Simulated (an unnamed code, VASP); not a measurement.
**BaTiO3 in VASP and in the unnamed code**

The input INCAR:

```
  PREC = Accurate
  ENCUT = 1340
  EDIFF = 1E-6
  ISMEAR = 0
  SIGMA = 0.02
  LREAL = F
  LASPH = T
  NELM = 120
  ALGO = Normal
  ISIF = 2
  LWAVE = F
  LCHARG = F
  GGA = PE
  NBANDS = 28
  GGA_COMPAT = F
```

File KPOINTS:

```
regular mesh
0
Gamma
  8 8 8
```

POSCAR

```
BaTiO3
1.0
    4.0594434426      0.0000000000      0.0000000000
    0.0000000000      4.0087909230      0.0000000000
    0.0000000000      0.0000000000      4.0087909230
Ba Ti O
1 1 3
Direct
    0.5000000000      0.5000000000      0.5000000000
    0.0000000000      0.0000000000      0.0000000000
    0.5000000000      0.0000000000      0.0000000000
    0.0000000000      0.5000000000      0.0000000000
    0.0000000000      0.0000000000      0.5000000000
```

Input for the unnamed code:

```yaml
crystal:
  lattice:
    - [4.0594434426, 0.0, 0.0]
    - [0.0, 4.008790923, 0.0]
    - [0.0, 0.0, 4.008790923]
  atoms:
    - { symbol: Ba, position: [0.5, 0.5, 0.5] }
    - { symbol: Ti, position: [0.0, 0.0, 0.0] }
    - { symbol: O, position: [0.5, 0.0, 0.0] }
    - { symbol: O, position: [0.0, 0.5, 0.0] }
    - { symbol: O, position: [0.0, 0.0, 0.5] }
basis:
  ecutwfc: 420
kpoints:
  mp_grid: { grid: [8, 8, 8] }
  band_path: { path: [VBM, CBM], npoints: 2 }
hamiltonian:
  xc: pbe
scf:
  occupations: { method: gaussian, width: 0.02 }
output:
  forces: true
  stress: true
  eigenvalues: true
checkpoint:
  read: start.run
  write: ck
  compress: false
  write_wavefunctions: false
  write_every: 100000
```

Alike in both runs: task single point; functional PBE; k mesh 8 × 8 × 8; occupations gaussian, width 0.02 eV; no spin polarisation.

|  | VASP | unnamed code |
| --- | --- | --- |
| version | VASP 6.6.1 | unnamed code |
| potentials or method | VASP PAW PBE potentials, release 64 (Ba_sv, Ti_sv, O_h) | scalar-relativistic, plane waves, PAW |
| plane-wave cutoff (eV) | 1340 | 420 |
| valence electrons in the cell | 40 | 40 |

The unnamed code gave:

- gap on the k mesh at the Fermi level (eV): 1.75
- least direct gap on the mesh (eV): 1.89
- pressure (GPa): -0.7
- traceless stress, the component that is largest in VASP (GPa): -1.44

Question: What did VASP give for the same quantities?

Answer: gap on the k mesh at the Fermi level (eV): 1.69; least direct gap on the mesh (eV): 1.86; pressure (GPa): 0.8; traceless stress, the component that is largest in VASP (GPa): -1.49.

Neither program's run includes spin-orbit coupling.

Time and hardware:

- unnamed code: 6.5 s of wall time on 1 thread of an Intel Xeon 6975P-C (Granite Rapids), started by `dft run input.yaml --threads 1 --pin off --max-ram 2560MiB --backend cpu --events-out ev --progress --plain --runs-dir out`.

Each time is that of a single run on a host shared with other jobs, which can slow it. A time includes anything else that the run computed. The unnamed code was a development build.
